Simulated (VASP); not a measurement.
# Na: single point with PBEsol

Na:

```xyz
1
Lattice="-1.8325 1.8325 2.6121 1.8325 -1.8325 2.6121 1.8325 1.8325 -2.6121" Properties=species:S:1:pos:R:3 pbc="T T T"
Na    0.0000    0.0000    0.0000
```

This isn't the form of Na at room conditions, which is bcc.

```
Program                : VASP 6.6.1
Task                   : single point
Functional             : PBEsol
Potentials or basis    : VASP PAW PBE potentials, release 64 (Na_pv)
Cutoff                 : 520 eV
k mesh                 : 16 × 16 × 16
Occupations            : gaussian, width 0.15 eV
Spin                   : no spin polarisation
Dipole correction      : no
Further INCAR settings : ALGO = Normal; EDIFF = 1e-06; NBANDS = 10
```

```json
{
  "Pressure": "0.3 GPa",
  "Band gap on the k mesh": "zero (an odd number of electrons rules out a gap without spin polarisation)"
}
```

Levels at points of the mesh, in eV from the Fermi level:
```tsv
k point	band 1	band 2	band 3	band 4	band 5	band 6	band 7	band 8
(0.00, 0.00, 0.00)	-24.75	-24.75	-24.75	-3.41	11.40	11.43	11.43	12.56
(0.50, 0.00, 0.00)	-24.79	-24.75	-24.75	0.54	1.02	10.36	10.47	11.48
(0.50, 0.50, 0.00)	-24.79	-24.76	-24.76	1.84	2.41	6.39	7.37	7.38
(0.50, 0.50, 0.50)	-24.79	-24.76	-24.76	1.76	2.33	6.46	7.46	7.46
```

It took 64 s on 1 thread of AMD EPYC 7R43 64-Core Processor (Zen 3), on a shared host, peak memory 0.19 GiB.

Caveat: the PAW data sets were made with another functional, which shifts forces and pressure a little.
